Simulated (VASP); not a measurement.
# CoSi2 (P1) in VASP: single point with PBEsol

Aim: the single point of CoSi2 with PBEsol.

Program: VASP 6.6.1. These are calculated values, not measurements. Logs are shortened: lines on timing, memory, paths and dates and some standing lists are left out, and cuts for length are marked.

## 1. The cell of the first run

The typed cell holds 3 atoms: a = 3.757 Å, b = 3.757 Å, c = 3.757 Å, α = 60.00°, β = 60.00°, γ = 60.00°.

## 2. Single point, PBEsol (atoms moved at random)

The input, INCAR:

```
PREC     = Accurate       # precision mode
ENCUT    = 520            # plane-wave cutoff, eV
EDIFF    = 1E-7           # SCF threshold, eV
ISMEAR   = 0              # smearing method
SIGMA    = 0.15           # smearing width, eV
LREAL    = F              # projectors in reciprocal space
LASPH    = T              # aspherical terms in the spheres
NELM     = 60             # most SCF steps
ALGO     = Normal         # electronic algorithm
ISIF     = 2              # what is computed and relaxed
LWAVE    = F              # write WAVECAR
LCHARG   = T              # write CHGCAR
GGA      = PS             # functional
LELF     = T              # ELF
LVHAR    = T            
NBANDS   = 16             # bands
```

The input, KPOINTS:

```
regular mesh
0
Gamma
  12 12 12
```

The input, POSCAR:

```
CoSi2
1.0
    0.0000000000      2.6562539721      2.6562539721
    2.6562539721      0.0000000000      2.6562539721
    2.6562539721      2.6562539721      0.0000000000
Co Si
1 2
Direct
   -0.0221623616      0.0217225726      0.0153152571
    0.2682741949      0.2410392167      0.2309200808
    0.7538881667      0.7372382107      0.7537646621
```

Potentials or basis: VASP PAW PBE potentials, release 64 (Co, Si).

On the command line:

```bash
$ cat potpaw_PBE.64/Co/POTCAR potpaw_PBE.64/Si/POTCAR > POTCAR
$ mpirun -np 1 vasp_std > vasp.out
```

OUTCAR:

```text
PREC = Accurate
   ENCUT = 520
   EDIFF = 1E-7
   ISMEAR = 0
   LREAL = F
   LASPH = T
   NELM = 60
   ISIF = 2
   GGA = PS

 ion  position               nearest neighbor table
   1  0.978  0.022  0.015-   2 2.18   3 2.20   2 2.23   3 2.27   3 2.36   3 2.38   2 2.40   2 2.41

   2  0.268  0.241  0.231-   1 2.18   1 2.23   1 2.40   1 2.41   3 2.61   3 2.61   3 2.63   3 2.68
                             3 2.71   3 2.71
   3  0.754  0.737  0.754-   1 2.20   1 2.27   1 2.36   1 2.38   2 2.61   2 2.61   2 2.63   2 2.68
                             2 2.71   2 2.71

  LATTYP: Found a face centered cubic cell.
 ALAT       =     5.3125079442

  Lattice vectors:

 A1 = (   0.0000000000,   2.6562539721,   2.6562539721)
 A2 = (   2.6562539721,   0.0000000000,   2.6562539721)
 A3 = (   2.6562539721,   2.6562539721,   0.0000000000)

Analysis of symmetry for initial positions (statically):
=====================================================================
 Subroutine PRICEL returns:
 Original cell was already a primitive cell.

 Routine SETGRP: Setting up the symmetry group for a
 face centered cubic supercell.

 Subroutine GETGRP returns: Found  1 space group operations
 (whereof  1 operations were pure point group operations)
 out of a pool of 48 trial point group operations.

The static configuration has the point symmetry C_1 .

Analysis of symmetry for dynamics (positions and initial velocities):
=====================================================================
 Subroutine PRICEL returns:
 Original cell was already a primitive cell.

 Routine SETGRP: Setting up the symmetry group for a
 face centered cubic supercell.

 Subroutine GETGRP returns: Found  1 space group operations
 (whereof  1 operations were pure point group operations)
 out of a pool of 48 trial point group operations.

The dynamic configuration has the point symmetry C_1 .

 Subroutine INISYM returns: Found  1 space group operations
 (whereof  1 operations are pure point group operations),
 and found     1 'primitive' translations

----------------------------------------------------------------------------------------

                                     Primitive cell

  volume of cell :      37.4834

  direct lattice vectors                    reciprocal lattice vectors
     0.000000000  2.656253972  2.656253972    -0.188235013  0.188235013  0.188235013
     2.656253972  0.000000000  2.656253972     0.188235013 -0.188235013  0.188235013
     2.656253972  2.656253972  0.000000000     0.188235013  0.188235013 -0.188235013

  length of vectors
     3.756510392  3.756510392  3.756510392     0.326032606  0.326032606  0.326032606

  position of ions in fractional coordinates (direct lattice)
     0.977837638  0.021722573  0.015315257
     0.268274195  0.241039217  0.230920081
     0.753888167  0.737238211  0.753764662

  ion indices of the primitive-cell ions
   primitive index   ion index
                 1           1
                 2           2
                 3           3

----------------------------------------------------------------------------------------

 KPOINTS: regular mesh

Automatic generation of k-mesh.
 Grid dimensions read from file:
 generate k-points for:   12   12   12

 Generating k-lattice:

  Cartesian coordinates                     Fractional coordinates (reciprocal lattice)
    -0.015686251  0.015686251  0.015686251     0.083333333  0.000000000  0.000000000
     0.015686251 -0.015686251  0.015686251     0.000000000  0.083333333  0.000000000
     0.015686251  0.015686251 -0.015686251     0.000000000  0.000000000  0.083333333

  Length of vectors
     0.027169384  0.027169384  0.027169384

  Shift w.r.t. Gamma in fractional coordinates (k-lattice)
     0.000000000  0.000000000  0.000000000

 Subroutine IBZKPT returns following result:
 ===========================================

 Found    868 irreducible k-points:

 Following reciprocal coordinates:
            Coordinates               Weight
  0.000000  0.000000  0.000000      1.000000
  0.083333  0.000000  0.000000      2.000000
  0.000000  0.083333  0.000000      2.000000
  0.000000  0.000000  0.083333      2.000000
  0.083333  0.083333  0.083333      2.000000
  0.166667  0.000000  0.000000      2.000000
[... 16 lines left out ...]
  0.000000  0.500000  0.000000      1.000000
  0.000000  0.000000  0.500000      1.000000
 [... further k-points ...]
   k-points           NKPTS =    868   k-points in BZ     NKDIM =    868   number of bands    NBANDS=     16
   number of dos      NEDOS =    301   number of ions     NIONS =      3
   total plane-waves  NPLWV =  21952
   dimension x,y,z NGX =    28 NGY =   28 NGZ =   28
   dimension x,y,z NGXF=    56 NGYF=   56 NGZF=   56
   ions per type =               1   2
   NGX,Y,Z   is equivalent  to a cutoff of  12.39, 12.39, 12.39 a.u.
   NGXF,Y,Z  is equivalent  to a cutoff of  24.78, 24.78, 24.78 a.u.
 SYSTEM =  unknown system
   PREC   = accura    normal or accurate (medium, high low for compatibility)
   ISTART =      0    job   : 0-new  1-cont  2-samecut
   ICHARG =      2    charge: 1-file 2-atom 10-const
   ISPIN  =      1    spin polarized calculation?
   LNONCOLLINEAR =      F non collinear calculations
   LSORBIT =      F    spin-orbit coupling
   LASPH  =      T    aspherical Exc in radial PAW
   ENCUT  =  520.0 eV  38.22 Ry    6.18 a.u.   6.98  6.98  6.98*2*pi/ulx,y,z
   NELM   =     60;   NELMIN=  2; NELMDL= -5     # of ELM steps
   EDIFF  = 0.1E-06   stopping-criterion for ELM
   LREAL  =      F    real-space projection
   EDIFFG = 0.1E-05   stopping-criterion for IOM
   NSW    =      0    number of steps for IOM
   IBRION =     -1    ionic relax: 0-MD 1-quasi-New 2-CG
   NFREE  =      0    steps in history (QN), initial steepest desc. (CG)
   ISIF   =      2    stress and relaxation
   ISYM   =      2    0-nonsym 1-usesym 2-fastsym
   POTIM  = 0.5000    time-step for ionic-motion
   TEBEG  =    0.0;   TEEND  =   0.0 temperature during run
   PSTRESS=    0.0 pullay stress
   NELECT =      17.0000    total number of electrons
   NUPDOWN=      -1.0000    fix difference up-down
   EMIN   =  10.00;   EMAX   =-10.00  energy-range for DOS
   EFERMI =   0.00;   METHOD = LEGACY
   ISMEAR =     0;   SIGMA  =   0.15  broadening in eV -4-tet -1-fermi 0-gaus
   EFERMI_NEDOS =   21; number of points for ismear=-14 and -15
   IALGO  =     38    algorithm
   IMIX   =      4    mixing-type and parameters
     AMIX     =   0.40;   BMIX     =  1.00
     AMIX_MAG =   1.60;   BMIX_MAG =  1.00
  volume/ion in A,a.u.               =      12.49        84.32
  Fermi-wavevector in a.u.,A,eV,Ry     =   1.257800  2.376897 21.525240  1.582060
  Thomas-Fermi vector in A             =   2.391441
   LORBIT       =      0    0 simple, 1 ext, 2 COOP (PROOUT), +10 PAW based schemes
   GGA     = PS    functional components
   LHFCALC =     F    Hartree Fock is set to
   AEXX    =    0.0000 exact exchange contribution
   IVDW    =     0    specifies the selected vdW correction
   LEPSILON=     F    determine dielectric tensor
   LRPA    =     F    only Hartree local field effects (RPA)
 non-spin polarized calculation
 Gauss-broadening in eV      SIGMA  =   0.15
  energy-cutoff  :      520.00
  volume of cell :       37.48
 maximum number of plane-waves:      1036
   NGX = 13   NGY = 13   NGZ = 13

 number of electron      17.0000001 magnetization

 Free energy of the ion-electron system (eV)
  ---------------------------------------------------
  ext. energy  EPLUGINS =         0.00000000
  ---------------------------------------------------
  free energy    TOTEN  =       -20.82484810 eV

  energy without entropy =      -20.81368016  energy(sigma->0) =      -20.81926413

 E-fermi :  10.3342     XC(G=0): -11.9631

 val. band max:       10.3338998672   @ k =   0.3333   0.0000   0.0833
 cond. band min:      10.3372395875   @ k =   0.3333   0.3333   0.2500
 fundamental gap:      0.0033397203
 Fermi energy:        10.3341786965

 k-point     1 :       0.0000    0.0000    0.0000
  band No.  band energies     occupation
      1      -2.9816      2.00000
      2       6.0706      2.00000
      3       6.1138      2.00000
      4       6.1917      2.00000
      5       8.2936      2.00000
      6       8.3211      2.00000
[... 8 lines left out ...]
     15      16.1903      0.00000
     16      16.2937      0.00000

 k-point     2 :       0.0833    0.0000    0.0000
  band No.  band energies     occupation
      1      -2.8736      2.00000
      2       5.8425      2.00000
      3       6.1423      2.00000
      4       6.2281      2.00000
      5       8.2567      2.00000
      6       8.2854      2.00000
[... 8 lines left out ...]
     15      15.7949      0.00000
     16      16.1888      0.00000

 k-point     3 :       0.0000    0.0833    0.0000
  band No.  band energies     occupation
      1      -2.8739      2.00000
      2       5.8489      2.00000
      3       6.1528      2.00000
      4       6.2044      2.00000
      5       8.2581      2.00000
      6       8.2884      2.00000
[... 8 lines left out ...]
     15      15.9213      0.00000
     16      16.0895      0.00000

 k-point     4 :       0.0000    0.0000    0.0833
  band No.  band energies     occupation
      1      -2.8750      2.00000
      2       5.9135      2.00000
      3       6.1258      2.00000
      4       6.1464      2.00000
      5       8.2651      2.00000
      6       8.2940      2.00000
[... 8 lines left out ...]
     15      15.9407      0.00000
     16      16.1145      0.00000
[... 324 lines left out ...]
 k-point    22 :       0.5000    0.0000    0.0000
  band No.  band energies     occupation
      1       0.5195      2.00000
      2       0.8455      2.00000
      3       6.6302      2.00000
      4       6.7403      2.00000
      5       7.9248      2.00000
      6       8.4868      2.00000
[... 8 lines left out ...]
     15      20.9669      0.00000
     16      21.4170      0.00000

 k-point    23 :       0.0000    0.5000    0.0000
  band No.  band energies     occupation
      1       0.4307      2.00000
      2       0.9266      2.00000
      3       6.5712      2.00000
      4       6.7079      2.00000
      5       8.0185      2.00000
      6       8.4554      2.00000
[... 8 lines left out ...]
     15      20.9129      0.00000
     16      21.5365      0.00000

 k-point    24 :       0.0000    0.0000    0.5000
  band No.  band energies     occupation
      1       0.2192      2.00000
      2       1.1426      2.00000
      3       6.4757      2.00000
      4       6.5215      2.00000
      5       8.2186      2.00000
      6       8.5511      2.00000
[... 8 lines left out ...]
     15      20.6668      0.00000
     16      21.8561      0.00000

 [... further k-points ...]

------------------------ aborting loop because EDIFF is reached ----------------------------------------

  FORCE on cell =-STRESS in cart. coord.  units (eV):
  Direction    XX          YY          ZZ          XY          YZ          ZX
  --------------------------------------------------------------------------------------
  -------------------------------------------------------------------------------------
  Total        0.3889237      0.6094599      0.6425512     -0.6387667      0.4741239      0.1767398
  in kB       16.6240254     26.0505517     27.4649963    -27.3032304     20.2657970      7.5545057
  external PRESSURE =      23.3798578 kB  Pullay stress =       0.0000000 kB

 VOLUME and BASIS-vectors are now :
 -----------------------------------------------------------------------------
  energy-cutoff  :      520.00
  volume of cell :       37.48
      direct lattice vectors                 reciprocal lattice vectors
     0.000000000  2.656253972  2.656253972    -0.188235013  0.188235013  0.188235013
     2.656253972  0.000000000  2.656253972     0.188235013 -0.188235013  0.188235013
     2.656253972  2.656253972  0.000000000     0.188235013  0.188235013 -0.188235013

 POSITION                                       TOTAL-FORCE (eV/Angst)
 -----------------------------------------------------------------------------------
      0.09838      2.63807      2.65509        -1.898173      0.532396     -0.013414
      1.25364      1.32599      1.35287         1.247932     -0.143653     -0.385231
      3.96048      4.00471      3.96081         0.650240     -0.388743      0.398645
 -----------------------------------------------------------------------------------
    total drift:                               -0.000126      0.000142      0.000016

  FREE ENERGIE OF THE ION-ELECTRON SYSTEM (eV)
  ---------------------------------------------------
  free  energy   TOTEN  =       -20.8248481003 eV

  energy  without entropy=      -20.8136801555  energy(sigma->0) =      -20.81926413
```

Run time: 4 min. Hardware: 1 thread of Intel Xeon 6975P-C (Granite Rapids), shared host; peak memory 0.58 GiB.

Results:

```yaml
Free_energy: -20.8248 eV
Pressure: 2.3 GPa
Largest_force: 1.971 eV/Å
Band_gap_on_the_k_mesh: zero (an odd number of electrons rules out a gap without spin polarisation)
```

Forces on the atoms (eV/Å):
```
Co  -1.898  0.532 -0.013
Si   1.248 -0.144 -0.385
Si   0.650 -0.389  0.399
```

Levels at points of the mesh, in eV from the Fermi level:
| k point | band 6 | band 7 | band 8 | band 9 | band 10 | band 11 | band 12 | band 13 |
| --- | --- | --- | --- | --- | --- | --- | --- | --- |
| (0.00, 0.00, 0.00) | -2.01 | 0.95 | 3.03 | 3.10 | 3.48 | 3.60 | 3.76 | 3.88 |
| (0.50, 0.00, 0.00) | -1.85 | -1.75 | -0.66 | -0.30 | 2.64 | 3.43 | 3.78 | 4.54 |
| (0.00, 0.50, 0.00) | -1.88 | -1.71 | -0.58 | -0.26 | 2.52 | 3.55 | 3.67 | 4.53 |
| (0.00, 0.00, 0.50) | -1.78 | -1.71 | -0.32 | -0.23 | 2.36 | 3.45 | 3.67 | 4.49 |
| (0.50, 0.50, 0.50) | -1.82 | -1.75 | -0.61 | -0.21 | 2.54 | 3.38 | 3.83 | 4.51 |
| (0.50, 0.50, 0.00) | -2.17 | -2.05 | -1.92 | -1.42 | 1.64 | 2.86 | 8.60 | 9.80 |
| (0.00, 0.50, 0.50) | -2.05 | -2.02 | -1.88 | -1.45 | 1.63 | 2.85 | 8.68 | 9.78 |
| (0.50, 0.00, 0.50) | -2.16 | -2.07 | -1.91 | -1.42 | 1.65 | 2.86 | 8.60 | 9.81 |

Caveat: the cell differs from its parent crystal (atoms moved at random); the PAW data sets were made with another functional, which shifts forces and pressure a little; the run has no spin polarisation. Spin polarisation is off, so any magnetic state and its effect on volume and gap are missing.
